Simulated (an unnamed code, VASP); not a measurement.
**Two plane-wave programs on Ca2MgN2**

INCAR

```
SYSTEM = Ca2MgN2
PREC = Accurate
ENCUT = 600
EDIFF = 1E-6
ISMEAR = 0
SIGMA = 0.1
LREAL = .FALSE.
LASPH = .TRUE.
NELM = 120
ALGO = Normal
ISIF = 2
LWAVE = .FALSE.
LCHARG = .FALSE.
GGA = PE
IVDW = 13
NBANDS = 24
GGA_COMPAT = .FALSE.
```

File KPOINTS:

```
regular mesh
0
G
  2 2 1
  0 0 0
```

The input POSCAR:

```
Ca2MgN2
1.0
    3.1055337007     -1.7987363718      0.0000000000
    3.1055337007      1.7987363718      0.0000000000
   -0.0119057446      0.0000000000      8.2309665291
Ca Mg N
2 1 2
Direct
    0.8832775000      1.5412775000      1.0955630000
    0.5507225000      1.2087225000      1.5444370000
    0.2170000000      0.8750000000      0.8200000000
    0.8847860000      1.5427860000      1.6616470000
    0.5492140000      1.2072140000      0.9783530000
```

Input for the unnamed code:

```yaml
crystal:
  lattice:
    - [3.1055337007, -1.7987363718, 0.0]
    - [3.1055337007, 1.7987363718, 0.0]
    - [-0.0119057446, 0.0, 8.2309665291]
  atoms:
    - { symbol: Ca, position: [0.8832775, 1.5412775, 1.095563] }
    - { symbol: Ca, position: [0.5507225, 1.2087225, 1.544437] }
    - { symbol: Mg, position: [0.217, 0.875, 0.82] }
    - { symbol: "N", position: [0.884786, 1.542786, 1.661647] }
    - { symbol: "N", position: [0.549214, 1.207214, 0.978353] }
basis:
  ecutwfc: 420
kpoints:
  mp_grid: { grid: [2, 2, 1] }
hamiltonian:
  xc: pbe
  dispersion: d4
scf:
  occupations: { method: gaussian, width: 0.1 }
  mixing: { algorithm: anderson, beta: 0.062 }
  initial_density: { chi_scale: 0, normalization: atom }
  max_iter: 82
output:
  forces: true
  stress: true
  eigenvalues: true
```

Alike in both runs: task single point; functional PBE; dispersion D4; k mesh 2 × 2 × 1; occupations gaussian, width 0.1 eV; no spin polarisation.

|  | VASP | unnamed code |
| --- | --- | --- |
| version | VASP 6.6.1 | unnamed code |
| potentials or method | VASP PAW PBE potentials, release 64 (Ca_sv, Mg, N) | scalar-relativistic, plane waves, PAW |
| plane-wave cutoff (eV) | 600 | 420 |
| valence electrons in the cell | 32 | 40 |

```tsv
	VASP	unnamed code	unnamed code less VASP
gap on the k mesh at the Fermi level (eV)	none	none	-
pressure (GPa)	-2.2	-2.3	-0.10
traceless stress, the component that is largest in VASP (GPa)	1.61	1.73	+0.120
rms of the force components (eV/Å)	0.118	0.125	+0.0066
```

Atom by atom the forces differ by 0.026 eV/Å (rms over components). A gap of «none» marks a metal or a gap that the smearing closes. VASP's potentials hold 32 valence electrons a cell and the unnamed code's 40, so a difference there can come from the potentials and not from the codes.

The k mesh is coarse, so the values compare programs but aren't converged.

Run times:

- unnamed code: 1.1 s of wall time on 1 thread (processor not recorded), started by `dft run input.yaml --threads 1 --pin off --max-ram 1331MiB --backend cpu --events-out ev --progress --plain --runs-dir out`.

Each run was timed once on a host shared with other jobs, which can slow it. A run may also have computed things that aren't shown. The unnamed code was a development build.
